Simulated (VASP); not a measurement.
# HfO2 (Fm-3m) in VASP: further runs

Runs on HfO2. Level: r2SCAN+rVV10. Tasks: single point.

All numbers are computed with VASP 6.6.1; they aren't measurements. Logs are shortened: lines on timing, memory, paths and dates and some standing lists are left out, and cuts for length are marked.

### Step 1. The cell of the first run

The structure is cubic, space group Fm-3m (No. 225). The conventional cell has a = 5.047 Å, b = 5.047 Å, c = 5.047 Å, α = 90.00°, β = 90.00°, γ = 90.00°. Within 2.9 Å of Hf (site symmetry m-3m) lie 8 O at 2.19 Å. Within 2.9 Å of O (site symmetry -43m) lie 4 Hf at 2.19 Å and 6 O at 2.52 Å.

### Step 2. Single point, r2SCAN+rVV10

Contents of POSCAR:

```
HfO2
1.0
    0.0000000000      2.5237004612      2.5237004612
    2.5237004612      0.0000000000      2.5237004612
    2.5237004612      2.5237004612      0.0000000000
Hf O
1 2
Direct
    0.0000000000      0.0000000000      0.0000000000
    0.2500000000      0.2500000000      0.2500000000
    0.7500000000      0.7500000000      0.7500000000
```

Contents of INCAR.step1:

```
SYSTEM = HfO2
PREC     = Accurate       ! precision mode
ENCUT    = 660            ! plane-wave cutoff, eV
ISMEAR   = 0              ! smearing method
SIGMA    = 0.02           ! smearing width, eV
LREAL    = .False.        ! projectors in reciprocal space
LASPH    = .True.         ! aspherical terms in the spheres
NELM     = 120            ! most SCF steps
NBANDS   = 18             ! bands
GGA      = PE             ! functional
ALGO     = Normal         ! electronic algorithm
EDIFF    = 1E-5           ! SCF threshold, eV
LWAVE    = .True.         ! write WAVECAR
LCHARG   = .False.        ! write CHGCAR
GGA_COMPAT= .False.
```

Contents of INCAR.step2:

```
SYSTEM = HfO2
PREC     = Accurate       ! precision mode
ENCUT    = 660            ! plane-wave cutoff, eV
EDIFF    = 1E-6           ! SCF threshold, eV
ISMEAR   = 0              ! smearing method
SIGMA    = 0.02           ! smearing width, eV
LREAL    = .False.        ! projectors in reciprocal space
LASPH    = .True.         ! aspherical terms in the spheres
NELM     = 120            ! most SCF steps
ALGO     = Normal         ! electronic algorithm
ISIF     = 2              ! what is computed and relaxed
LWAVE    = .False.        ! write WAVECAR
LCHARG   = .False.        ! write CHGCAR
METAGGA  = R2SCAN         ! meta-GGA
LMIXTAU  = .True.       
LUSE_VDW = .True.       
IVDW_NL  = 2            
BPARAM   = 11.95        
CPARAM   = 0.0093       
NBANDS   = 18             ! bands
ISTART   = 1            
GGA_COMPAT= .False.
```

Contents of KPOINTS:

```
Automatic mesh
0
Gamma
  8 8 8
  0 0 0
```

Potentials or basis: VASP PAW PBE potentials, release 64 (Hf_pv, O).

Run with:

```bash
cat potpaw_PBE.64/Hf_pv/POTCAR potpaw_PBE.64/O/POTCAR > POTCAR
cp INCAR.step1 INCAR
mpirun -np 1 vasp_std > vasp.out
cp INCAR.step2 INCAR
mpirun -np 1 vasp_std > vasp.out
```

OUTCAR:

```text
SYSTEM = HfO2
   PREC = Accurate
   ENCUT = 660
   EDIFF = 1E-6
   ISMEAR = 0
   LREAL = .False.
   LASPH = .True.
   NELM = 120
   ISIF = 2
   METAGGA = R2SCAN
   IVDW_NL = 2
   BPARAM = 11.95
   ISTART = 1

 ion  position               nearest neighbor table
   1  0.000  0.000  0.000-   3 2.19   3 2.19   3 2.19   2 2.19   3 2.19   2 2.19   2 2.19   2 2.19

   2  0.250  0.250  0.250-   1 2.19   1 2.19   1 2.19   1 2.19
   3  0.750  0.750  0.750-   1 2.19   1 2.19   1 2.19   1 2.19

  LATTYP: Found a face centered cubic cell.
 ALAT       =     5.0474009224

  Lattice vectors:

 A1 = (   0.0000000000,   2.5237004612,   2.5237004612)
 A2 = (   2.5237004612,   0.0000000000,   2.5237004612)
 A3 = (   2.5237004612,   2.5237004612,   0.0000000000)

Analysis of symmetry for initial positions (statically):
=====================================================================
 Subroutine PRICEL returns:
 Original cell was already a primitive cell.

 Routine SETGRP: Setting up the symmetry group for a
 face centered cubic supercell.

 Subroutine GETGRP returns: Found 48 space group operations
 (whereof 48 operations were pure point group operations)
 out of a pool of 48 trial point group operations.

The static configuration has the point symmetry O_h .

Analysis of symmetry for dynamics (positions and initial velocities):
=====================================================================
 Subroutine PRICEL returns:
 Original cell was already a primitive cell.

 Routine SETGRP: Setting up the symmetry group for a
 face centered cubic supercell.

 Subroutine GETGRP returns: Found 48 space group operations
 (whereof 48 operations were pure point group operations)
 out of a pool of 48 trial point group operations.

The dynamic configuration has the point symmetry O_h .

 Subroutine INISYM returns: Found 48 space group operations
 (whereof 48 operations are pure point group operations),
 and found     1 'primitive' translations

----------------------------------------------------------------------------------------

                                     Primitive cell

  volume of cell :      32.1472

  direct lattice vectors                    reciprocal lattice vectors
     0.000000000  2.523700461  2.523700461    -0.198121769  0.198121769  0.198121769
     2.523700461  0.000000000  2.523700461     0.198121769 -0.198121769  0.198121769
     2.523700461  2.523700461  0.000000000     0.198121769  0.198121769 -0.198121769

  length of vectors
     3.569051420  3.569051420  3.569051420     0.343156970  0.343156970  0.343156970

  position of ions in fractional coordinates (direct lattice)
     0.000000000  0.000000000  0.000000000
     0.250000000  0.250000000  0.250000000
     0.750000000  0.750000000  0.750000000

  ion indices of the primitive-cell ions
   primitive index   ion index
                 1           1
                 2           2
                 3           3

----------------------------------------------------------------------------------------

 KPOINTS: Automatic mesh

Automatic generation of k-mesh.
 Grid dimensions read from file:
 generate k-points for:    8    8    8

 Generating k-lattice:

  Cartesian coordinates                     Fractional coordinates (reciprocal lattice)
    -0.024765221  0.024765221  0.024765221     0.125000000  0.000000000  0.000000000
     0.024765221 -0.024765221  0.024765221     0.000000000  0.125000000  0.000000000
     0.024765221  0.024765221 -0.024765221     0.000000000  0.000000000  0.125000000

  Length of vectors
     0.042894621  0.042894621  0.042894621

  Shift w.r.t. Gamma in fractional coordinates (k-lattice)
     0.000000000  0.000000000  0.000000000

 Subroutine IBZKPT returns following result:
 ===========================================

 Found     29 irreducible k-points:

 Following reciprocal coordinates:
            Coordinates               Weight
  0.000000  0.000000  0.000000      1.000000
  0.125000  0.000000  0.000000      8.000000
  0.250000  0.000000  0.000000      8.000000
  0.375000  0.000000  0.000000      8.000000
  0.500000  0.000000  0.000000      4.000000
  0.125000  0.125000  0.000000      6.000000
[... 16 lines left out ...]
  0.500000  0.250000  0.125000     48.000000
 -0.375000  0.250000  0.125000     24.000000
 [... further k-points ...]
   k-points           NKPTS =     29   k-points in BZ     NKDIM =     29   number of bands    NBANDS=     18
   number of dos      NEDOS =    301   number of ions     NIONS =      3
   total plane-waves  NPLWV =  27000
   dimension x,y,z NGX =    30 NGY =   30 NGZ =   30
   dimension x,y,z NGXF=    60 NGYF=   60 NGZF=   60
   ions per type =               1   2
   NGX,Y,Z   is equivalent  to a cutoff of  13.97, 13.97, 13.97 a.u.
   NGXF,Y,Z  is equivalent  to a cutoff of  27.95, 27.95, 27.95 a.u.
 SYSTEM =  HfO2
   PREC   = accura    normal or accurate (medium, high low for compatibility)
   ISTART =      1    job   : 0-new  1-cont  2-samecut
   ICHARG =      0    charge: 1-file 2-atom 10-const
   ISPIN  =      1    spin polarized calculation?
   LNONCOLLINEAR =      F non collinear calculations
   LSORBIT =      F    spin-orbit coupling
   LASPH  =      T    aspherical Exc in radial PAW
   ENCUT  =  660.0 eV  48.51 Ry    6.96 a.u.   7.48  7.48  7.48*2*pi/ulx,y,z
   NELM   =    120;   NELMIN=  2; NELMDL=  0     # of ELM steps
   EDIFF  = 0.1E-05   stopping-criterion for ELM
   LREAL  =      F    real-space projection
[... 7 lines left out ...]
   TEBEG  =    0.0;   TEEND  =   0.0 temperature during run
   PSTRESS=    0.0 pullay stress
   NELECT =      22.0000    total number of electrons
   NUPDOWN=      -1.0000    fix difference up-down
   EMIN   =  10.00;   EMAX   =-10.00  energy-range for DOS
   EFERMI =   0.00;   METHOD = LEGACY
   ISMEAR =     0;   SIGMA  =   0.02  broadening in eV -4-tet -1-fermi 0-gaus
   EFERMI_NEDOS =   21; number of points for ismear=-14 and -15
   IALGO  =     38    algorithm
   IMIX   =      4    mixing-type and parameters
     AMIX     =   0.40;   BMIX     =  1.00
     AMIX_MAG =   1.60;   BMIX_MAG =  1.00
  volume/ion in A,a.u.               =      10.72        72.31
  Fermi-wavevector in a.u.,A,eV,Ry     =   1.442673  2.726257 28.317881  2.081306
  Thomas-Fermi vector in A             =   2.561167
   LORBIT       =      0    0 simple, 1 ext, 2 COOP (PROOUT), +10 PAW based schemes
   METAGGA = R2SCAN    functional components
   LHFCALC =     F    Hartree Fock is set to
   AEXX    =    0.0000 exact exchange contribution
   IVDW_NL    =     2    kernel type
   BPARAM     =11.9500
   IVDW    =     0    specifies the selected vdW correction
   LEPSILON=     F    determine dielectric tensor
   LRPA    =     F    only Hartree local field effects (RPA)
 non-spin polarized calculation
 Gauss-broadening in eV      SIGMA  =   0.02
  energy-cutoff  :      660.00
  volume of cell :       32.15
 maximum number of plane-waves:      1254
 NGX is ok and might be reduce to    30
   NGX = 15   NGY = 15   NGZ = 15

 number of electron      21.9999999 magnetization

 Free energy of the ion-electron system (eV)
  ---------------------------------------------------
  ext. energy  EPLUGINS =         0.00000000
  ---------------------------------------------------
  free energy    TOTEN  =       -68.08231138 eV

  energy without entropy =      -68.08231138  energy(sigma->0) =      -68.08231138

 E-fermi :   4.2158     XC(G=0): -12.7128

 val. band max:        4.0091370806   @ k =   0.5000   0.5000   0.0000
 cond. band min:       8.3102140883   @ k =   0.5000   0.5000   0.0000
 fundamental gap:      4.3010770076
 Fermi energy:         4.2157981960

 k-point     1 :       0.0000    0.0000    0.0000
  band No.  band energies     occupation
      1     -26.5540      2.00000
      2     -26.5540      2.00000
      3     -26.5540      2.00000
      4     -15.8080      2.00000
      5     -12.7321      2.00000
      6      -1.5221      2.00000
[... 10 lines left out ...]
     17      15.1955      0.00000
     18      16.7950      0.00000

 k-point     2 :       0.1250    0.0000    0.0000
  band No.  band energies     occupation
      1     -26.6285      2.00000
      2     -26.5617      2.00000
      3     -26.5617      2.00000
      4     -15.5920      2.00000
      5     -12.9044      2.00000
      6      -1.3665      2.00000
[... 10 lines left out ...]
     17      14.9096      0.00000
     18      16.7937      0.00000

 k-point     3 :       0.2500    0.0000    0.0000
  band No.  band energies     occupation
      1     -26.8005      2.00000
      2     -26.5804      2.00000
      3     -26.5804      2.00000
      4     -15.0856      2.00000
      5     -13.2507      2.00000
      6      -0.9799      2.00000
[... 10 lines left out ...]
     17      14.4092      0.00000
     18      16.7873      0.00000

 k-point     4 :       0.3750    0.0000    0.0000
  band No.  band energies     occupation
      1     -26.9628      2.00000
      2     -26.5989      2.00000
      3     -26.5989      2.00000
      4     -14.6665      2.00000
      5     -13.4372      2.00000
      6      -0.5898      2.00000
[... 10 lines left out ...]
     17      14.1869      0.00000
     18      16.7719      0.00000

 k-point     5 :       0.5000    0.0000    0.0000
  band No.  band energies     occupation
      1     -27.0275      2.00000
      2     -26.6065      2.00000
      3     -26.6065      2.00000
      4     -14.5644      2.00000
      5     -13.4218      2.00000
      6      -0.4351      2.00000
[... 10 lines left out ...]
     17      14.1135      0.00000
     18      16.7805      0.00000

 k-point     6 :       0.1250    0.1250    0.0000
  band No.  band energies     occupation
      1     -26.6356      2.00000
      2     -26.5731      2.00000
      3     -26.5731      2.00000
      4     -15.5158      2.00000
      5     -12.9630      2.00000
      6      -1.3490      2.00000
[... 307 lines left out ...]
 k-point    21 :       0.5000    0.5000    0.0000
  band No.  band energies     occupation
      1     -27.0608      2.00000
      2     -26.6832      2.00000
      3     -26.6832      2.00000
      4     -14.0511      2.00000
      5     -13.5896      2.00000
      6      -2.6315      2.00000
[... 10 lines left out ...]
     17      16.7892      0.00000
     18      18.1938      0.00000

 k-point    22 :       0.3750    0.2500    0.1250
  band No.  band energies     occupation
      1     -26.8538      2.00000
      2     -26.6574      2.00000
      3     -26.6042      2.00000
      4     -14.6495      2.00000
      5     -13.5141      2.00000
      6      -0.9897      2.00000
[... 10 lines left out ...]
     17      14.6296      0.00000
     18      16.7895      0.00000

 k-point    23 :       0.5000    0.2500    0.1250
  band No.  band energies     occupation
      1     -26.9323      2.00000
      2     -26.7190      2.00000
      3     -26.6252      2.00000
      4     -14.2674      2.00000
      5     -13.6608      2.00000
      6      -0.9849      2.00000
[... 10 lines left out ...]
     17      15.4719      0.00000
     18      16.7867      0.00000

 k-point    24 :      -0.3750    0.2500    0.1250
  band No.  band energies     occupation
      1     -26.9625      2.00000
      2     -26.7441      2.00000
      3     -26.6355      2.00000
      4     -14.1938      2.00000
      5     -13.6208      2.00000
      6      -0.9875      2.00000
[... 10 lines left out ...]
     17      15.5814      0.00000
     18      16.7852      0.00000

 [... further k-points ...]

------------------------ aborting loop because EDIFF is reached ----------------------------------------

  FORCE on cell =-STRESS in cart. coord.  units (eV):
  Direction    XX          YY          ZZ          XY          YZ          ZX
  --------------------------------------------------------------------------------------
  -------------------------------------------------------------------------------------
  Total       -0.7995070     -0.7995070     -0.7995070     -0.0000000      0.0000000     -0.0000000
  in kB      -39.8464311    -39.8464311    -39.8464311     -0.0000000      0.0000000     -0.0000000
  external PRESSURE =     -39.8464311 kB  Pullay stress =       0.0000000 kB

 VOLUME and BASIS-vectors are now :
 -----------------------------------------------------------------------------
  energy-cutoff  :      660.00
  volume of cell :       32.15
      direct lattice vectors                 reciprocal lattice vectors
     0.000000000  2.523700461  2.523700461    -0.198121769  0.198121769  0.198121769
     2.523700461  0.000000000  2.523700461     0.198121769 -0.198121769  0.198121769
     2.523700461  2.523700461  0.000000000     0.198121769  0.198121769 -0.198121769

 POSITION                                       TOTAL-FORCE (eV/Angst)
 -----------------------------------------------------------------------------------
      0.00000      0.00000      0.00000         0.000000      0.000000      0.000000
      1.26185      1.26185      1.26185         0.000000      0.000000      0.000000
      3.78555      3.78555      3.78555        -0.000000     -0.000000     -0.000000
 -----------------------------------------------------------------------------------
    total drift:                                0.000000     -0.000000      0.000000

  FREE ENERGIE OF THE ION-ELECTRON SYSTEM (eV)
  ---------------------------------------------------
  free  energy   TOTEN  =       -68.0823113805 eV

  energy  without entropy=      -68.0823113805  energy(sigma->0) =      -68.08231138
```

Wall time 3.8 min (1 thread of Intel Xeon (Emerald Rapids), shared host); peak memory 0.29 GiB.

Results:

* Free energy: -68.0823 eV
* Pressure: -4.0 GPa
* Band gap on the k mesh: 4.30 eV

Levels at points of the mesh, in eV from the valence-band top:
```
           k point  band 7  band 8  band 9  band 10  band 11  band 12  band 13  band 14  band 15  band 16
(0.00, 0.00, 0.00)   -5.53   -5.53   -0.65    -0.65    -0.65     4.43     4.43     6.48    11.19    11.19
(0.50, 0.00, 0.00)   -4.44   -3.10   -2.85    -1.91    -1.91     5.14     5.14     7.63     9.55    10.10
(0.50, 0.50, 0.00)   -3.62   -3.62   -1.58    -1.58     0.00     4.30     6.08     7.30     8.80     8.80
```

Caveat: the cell stands under tension; the PAW data sets were made with another functional, which shifts forces and pressure a little; spin-orbit coupling is left out, which moves the levels of the heavy elements.

### Step 3. Single point, r2SCAN+rVV10

Contents of POSCAR:

```
HfO2
1.0
    0.0000000000      2.5237004623      2.5237004623
    2.5237004623      0.0000000000      2.5237004623
    2.5237004623      2.5237004623      0.0000000000
Hf O
1 2
Direct
    0.0000000000      0.0000000000      0.0000000000
    0.2500000000      0.2500000000      0.2500000000
    0.7500000000      0.7500000000      0.7500000000
```

Contents of INCAR.step1:

```
ALGO = Normal
EDIFF = 1E-5
ENCUT = 660
GGA = PE
GGA_COMPAT = F
ISMEAR = 0
LASPH = T
LCHARG = F
LREAL = F
LWAVE = T
NBANDS = 18
NELM = 120
PREC = Accurate
SIGMA = 0.02
```

Contents of INCAR.step2:

```
ALGO = Normal
BPARAM = 11.95
CPARAM = 0.0093
EDIFF = 1E-6
ENCUT = 660
GGA_COMPAT = F
ISIF = 2
ISMEAR = 0
ISTART = 1
IVDW_NL = 2
LASPH = T
LCHARG = F
LMIXTAU = T
LREAL = F
LUSE_VDW = T
LWAVE = F
METAGGA = R2SCAN
NBANDS = 18
NELM = 120
PREC = Accurate
SIGMA = 0.02
```

Contents of KPOINTS:

```
k-points
0
Gamma
  8 8 8
```

Potentials or basis: VASP PAW PBE potentials, release 64 (Hf_pv, O).

Run with:

```bash
cat potpaw_PBE.64/Hf_pv/POTCAR potpaw_PBE.64/O/POTCAR > POTCAR
cp INCAR.step1 INCAR
mpirun -np 1 vasp_std > vasp.out
cp INCAR.step2 INCAR
mpirun -np 1 vasp_std > vasp.out
```

It took 2.9 min on 1 thread of Intel Xeon 8481C, shared host; peak memory 0.29 GiB.

It converged, with:

```yaml
Free_energy: -68.0823 eV
Pressure: -4.0 GPa
Band_gap_on_the_k_mesh: 4.30 eV
```

Levels at points of the mesh, in eV from the valence-band top:
```tsv
k point	band 9	band 10	band 11	band 12	band 13	band 14
(0.00, 0.00, 0.00)	-0.65	-0.65	-0.65	4.43	4.43	6.48
(0.50, 0.00, 0.00)	-2.85	-1.91	-1.91	5.14	5.14	7.63
(0.50, 0.50, 0.00)	-1.58	-1.58	0.00	4.30	6.08	7.30
```

Caveat: the cell stands under tension; the PAW data sets were made with another functional, which shifts forces and pressure a little; spin-orbit coupling is left out, which moves the levels of the heavy elements. A k mesh can miss the band edges.
